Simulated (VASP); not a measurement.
A run of VASP 6.6.1 is set up as follows.

INCAR

```
PREC = Accurate
ENCUT = 500
EDIFF = 1E-6
ISMEAR = -1
SIGMA = 0.1
LREAL = False
LASPH = True
NELM = 120
ALGO = Normal
ISIF = 2
LWAVE = False
LCHARG = False
GGA = PE
NBANDS = 66
GGA_COMPAT = False
```

Contents of KPOINTS:

```
Automatic mesh
0
Gamma
  2 2 2
```

Contents of POSCAR:

```
Ge
1.0
    5.7627716400      0.0000000000      0.0000000000
    0.0000000000      5.7627716400      0.0000000000
    0.0000000000      0.0000000000      5.7627716400
Ge
8
Direct
    0.5000000000      0.5000000000      0.0000000000
    0.0000000000      0.0000000000      0.0000000000
    0.5000000000      0.0000000000      0.5000000000
    0.0000000000      0.5000000000      0.5000000000
    0.7500000000      0.2500000000      0.2500000000
    0.2500000000      0.7500000000      0.2500000000
    0.7500000000      0.7500000000      0.7500000000
    0.2500000000      0.2500000000      0.7500000000
```

Potentials or basis: VASP PAW PBE potentials, release 64 (Ge_d).

Command:

```bash
$ cat potpaw_PBE.64/Ge_d/POTCAR > POTCAR
$ mpirun -np 1 vasp_std > vasp.out
```

Question: Predict the pressure.

Answer: 2.0 GPa.

Question: What does it give for the band gap on the k mesh?

Answer: Zero (filled and empty bands touch).

Caveat: the k points lie up to 0.55 Å⁻¹ apart; semilocal functionals underestimate gaps, and a narrow one can read as zero.

The PBE single point behind this (8 atoms in its input) needed 70 s on one MPI rank of Intel Xeon 8481C. The host was shared with other jobs, which can slow a run.
